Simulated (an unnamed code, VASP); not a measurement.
Ir in VASP and in the unnamed code

Contents of INCAR:

```
PREC     = Accurate       # precision mode
ENCUT    = 560            # plane-wave cutoff, eV
EDIFF    = 1E-6           # SCF threshold, eV
ISMEAR   = 0              # smearing method
SIGMA    = 0.15           # smearing width, eV
LREAL    = False          # projectors in reciprocal space
LASPH    = True           # aspherical terms in the spheres
NELM     = 120            # most SCF steps
ALGO     = Normal         # electronic algorithm
ISIF     = 2              # what is computed and relaxed
LWAVE    = False          # write WAVECAR
LCHARG   = False          # write CHGCAR
GGA      = PS             # functional
NBANDS   = 14             # bands
GGA_COMPAT= False
```

The input KPOINTS:

```
regular mesh
0
Gamma
  22 22 22
```

The input POSCAR:

```
Ir
1.0
    0.0000000000      1.8717075000      1.9676925000
    1.8717075000      0.0000000000      1.9676925000
    1.8717075000      1.8717075000      0.0000000000
Ir
1
Direct
    0.0000000000      0.0000000000      0.0000000000
```

Input for the unnamed code:

```yaml
crystal:
  lattice:
    - [0.0, 1.8717075, 1.9676925]
    - [1.8717075, 0.0, 1.9676925]
    - [1.8717075, 1.8717075, 0.0]
  atoms:
    - { symbol: Ir, position: [0.0, 0.0, 0.0] }
basis:
  ecutwfc: 420
kpoints:
  mp_grid: { grid: [22, 22, 22] }
hamiltonian:
  xc: pbesol
scf:
  occupations: { method: gaussian, width: 0.15 }
output:
  forces: true
  stress: true
  eigenvalues: true
```

Change from the starting cell: strain -0.025 along x and y, +0.025 along z, atoms carried along.

Alike in both runs: task single point; functional PBEsol; k mesh 22 × 22 × 22; occupations gaussian, width 0.15 eV; no spin polarisation.

|  | VASP | unnamed code |
| --- | --- | --- |
| version | VASP 6.6.1 | unnamed code |
| potentials or method | VASP PAW PBE potentials, release 64 (Ir_sv_GW) | scalar-relativistic, plane waves, PAW |
| plane-wave cutoff (eV) | 560 | 420 |
| valence electrons in the cell | 17 | 17 |

```csv
,VASP,unnamed code,unnamed code less VASP
gap on the k mesh at the Fermi level (eV),none,none,-
pressure (GPa),6.5,8.4,+1.95
"traceless stress, the component that is largest in VASP (GPa)",-13.80,-13.83,-0.031
```

VASP's potentials were made for PBE, not for PBEsol. A gap of «none» marks a metal or a gap that the smearing closes. With one functional, cell and mesh, what is left measures potentials, basis and numerics.

Spin-orbit coupling is off throughout.

Cost of the runs:

|  | VASP | unnamed code |
| --- | --- | --- |
| wall time | not given | 8.1 s |
| run on | 1 core | 1 thread |
| processor | AMD EPYC 9R45 (Zen 5) | Intel Xeon Platinum 8259CL (Skylake/Cascade Lake) |
| launch command | `mpirun -np 1 vasp_std > vasp.out` | `dft run input.yaml --threads 1 --pin off --max-ram 2560MiB --backend cpu --events-out ev --progress --plain --runs-dir out` |

Each run was timed once on a shared host, so it is rough. A run may also have computed things that aren't shown. The unnamed code was a development build. These times show the scale of the cost.
